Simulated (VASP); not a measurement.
Input of a VASP 6.6.1 run:

Contents of INCAR:

```
ALGO = Normal ; EDIFF = 1E-6
ENCUT = 520 ; GGA = PS
ISIF = 2 ; ISMEAR = -1
LASPH = True ; LCHARG = False
LREAL = False ; LWAVE = False
NBANDS = 26 ; NELM = 100
PREC = Accurate ; SIGMA = 0.05
```

File KPOINTS:

```
k-points
0
Gamma
  11 11 11
```

The input POSCAR:

```
NbAs
1.0
   -1.7258500000      1.7258500000      5.8400000000
    1.7258500000     -1.7258500000      5.8400000000
    1.7258500000      1.7258500000     -5.8400000000
Nb As
2 2
Direct
    0.5000000000      0.0000000000      0.5000000000
    0.7500000000      0.7500000000      0.0000000000
    0.9160000000      0.4160000000      0.5000000000
    0.1660000000      0.1660000000      0.0000000000
```

Potentials or basis: VASP PAW PBE potentials, release 64 (Nb_sv, As).

Run with:

```sh
$ cat potpaw_PBE.64/Nb_sv/POTCAR potpaw_PBE.64/As/POTCAR > POTCAR
$ mpirun -np 1 vasp_std > vasp.out
```

**Question.** Predict the largest force.

**Answer.** 0.290 eV/Å.

**Question.** Estimate the pressure.

**Answer.** -2.2 GPa.

Forces in eV/Å, atoms in the order of the input:
```
Nb   0.000  0.000 -0.290
Nb   0.000  0.000 -0.290
As   0.000  0.000  0.290
As   0.000  0.000  0.290
```

Caveat: the PAW data sets were made with another functional, which shifts forces and pressure a little.

Cost: the PBEsol single point behind this (4 atoms in its input) took 3.2 min (wall time) on one MPI rank of Intel Xeon 6975P-C (Granite Rapids). The host was shared with other jobs, which can slow a run.
